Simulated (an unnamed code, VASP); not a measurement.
## One calculation of V, two programs

File INCAR:

```
SYSTEM = V
PREC = Accurate
ENCUT = 520
EDIFF = 1E-6
ISMEAR = -1
SIGMA = 0.05
LREAL = .False.
LASPH = .True.
NELM = 150
ALGO = Normal
ISIF = 2
LWAVE = .False.
LCHARG = .False.
ISPIN = 2
MAGMOM = 3 3
LORBIT = 11
NUPDOWN = 6.0
LMAXMIX = 4
GGA = PS
NBANDS = 24
```

Contents of KPOINTS:

```
Automatic mesh
0
Gamma
  10 10 5
  0 0 0
```

File POSCAR:

```
V
1.0
    2.6042941027      0.0000000000      0.0000000000
   -1.3021470513      2.2553848518      0.0000000000
    0.0000000000      0.0000000000      4.7233360000
V
2
Direct
    0.3333333333      0.6666666667      0.2500000000
    0.6666666667      0.3333333333      0.7500000000
```

The input input.yaml:

```yaml
crystal:
  lattice:
    - [2.6042941027, 0.0, 0.0]
    - [-1.3021470513, 2.2553848518, 0.0]
    - [0.0, 0.0, 4.723336]
  atoms:
    - { symbol: V, position: [0.3333333333, 0.6666666667, 0.25], spin: 3.0 }
    - { symbol: V, position: [0.6666666667, 0.3333333333, 0.75], spin: 3.0 }
hamiltonian:
  xc: pbesol
  pseudopotentials: { kind: paw }
magnetization:
  spin_polarized: true
  initial_magnetization: 6.0
  spin_locking: { lock_magnetization: hard }
kpoints:
  mp_grid: { grid: [10, 10, 5] }
scf:
  occupations: { method: fermi_dirac, width: 0.05 }
  lower_state_search: "off"
output:
  forces: true
  stress: true
  eigenvalues: true
```

Alike in both runs: task single point; functional PBEsol; k mesh 10 × 10 × 5; occupations fermi-dirac, width 0.05 eV; collinear spin; fixed moment 6 μB.

```csv
,VASP,unnamed code
version,VASP 6.6.1,unnamed code
potentials or method,"VASP PAW PBE potentials, release 64 (V_sv)",unnamed-code PAW
plane-wave cutoff (eV),520,420
valence electrons in the cell,26,26
```

VASP gave:

```
net moment per atom (μB)                                      : 3.00
size of the moment on the site where the two differ most (μB) : 2.52
```

**Question.** Which values does the unnamed code return?

**Answer.** net moment per atom (μB): 3.00; size of the moment on the site where the two differ most (μB): 2.38.

VASP's potentials were made for PBE, not for PBEsol. Site moments also hang on the region over which each program counts them. With one functional, cell and mesh, what is left measures potentials, basis and numerics.

Cost of the runs:

- unnamed code: 1.9 s of wall time on 2 threads of an Arm Neoverse V1, started by `dft run input.yaml --threads 2 --pin off --max-ram 5632MiB --backend cpu --events-out ev --progress --plain --runs-dir out`.

Each run was timed once on a shared host, so it is rough. A time includes anything else that the run computed. The unnamed code was a development build. These times show the scale of the cost.
